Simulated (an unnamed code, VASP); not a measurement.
# InP in VASP and in the unnamed code

The input INCAR:

```
ALGO = Normal
DIPOL = 0.5 0.5 0.500
EDIFF = 1E-6
ENCUT = 400
GGA = CA
GGA_COMPAT = F
IDIPOL = 3
ISIF = 2
ISMEAR = 0
LASPH = T
LCHARG = F
LDIPOL = T
LREAL = F
LWAVE = F
NBANDS = 16
NELM = 120
NELMDL = -8
PREC = Accurate
SIGMA = 0.02
```

Contents of KPOINTS:

```
k-points
0
Gamma
  9 9 1
```

Contents of POSCAR:

```
InP
1.0
    4.3450000000      0.0000000000      0.0000000000
   -2.1725000000      3.7628803794      0.0000000000
    0.0000000000      0.0000000000     28.0000000000
In P
1 1
Direct
    0.3333333333      0.6666666667      0.5101964286
    0.6666666667      0.3333333333      0.4898035714
```

Input for the unnamed code:

```yaml
crystal:
  lattice:
    - [4.345, 0.0, 0.0]
    - [-2.1725, 3.7628803794, 0.0]
    - [0.0, 0.0, 28.0]
  atoms:
    - { symbol: In, position: [0.3333333333, 0.6666666667, 0.5101964286] }
    - { symbol: P, position: [0.6666666667, 0.3333333333, 0.4898035714] }
  periodic: [true, true, false]
basis:
  ecutwfc: 420
kpoints:
  mp_grid: { grid: [9, 9, 1] }
hamiltonian:
  xc: lda
scf:
  occupations: { method: gaussian, width: 0.02 }
output:
  forces: true
  stress: true
  eigenvalues: true
```

Alike in both runs: task single point; functional LDA; k mesh 9 × 9 × 1; occupations gaussian, width 0.02 eV; no spin polarisation.

```csv
,VASP,unnamed code
version,VASP 6.6.1,unnamed code
potentials or method,"VASP PAW LDA potentials, release 64 (In_d, P), cutoff 400 eV","scalar-relativistic, plane waves, PAW"
valence electrons in the cell,18,18
```

The unnamed code gave:

- gap on the k mesh at the Fermi level (eV): 0.56
- least direct gap on the mesh (eV): 0.82
- rms of the force components (eV/Å): 0.244

Task: Which values does VASP return?

Result: gap on the k mesh at the Fermi level (eV): 0.59; least direct gap on the mesh (eV): 0.84; rms of the force components (eV/Å): 0.247.

LDA's correlation is that of Perdew and Zunger in VASP and of Perdew and Wang (1992) in the unnamed code. Atom by atom the forces differ by 0.003 eV/Å (rms over components).

How long it took:

|  | VASP | unnamed code |
| --- | --- | --- |
| wall time | not given | 8.6 s |
| run on | 1 core | 1 thread |
| processor | AMD EPYC 7R43 (Zen 3) | Arm Neoverse V2 |
| launch command | `mpirun -np 1 vasp_std > vasp.out` | `dft run input.yaml --threads 1 --pin off --max-ram 3072MiB --backend cpu --events-out ev --progress --plain --runs-dir out` |

Each run was timed once on a shared host, so it is rough. A run may also have computed things that aren't shown. The unnamed code was a development build. These times show the scale of the cost.
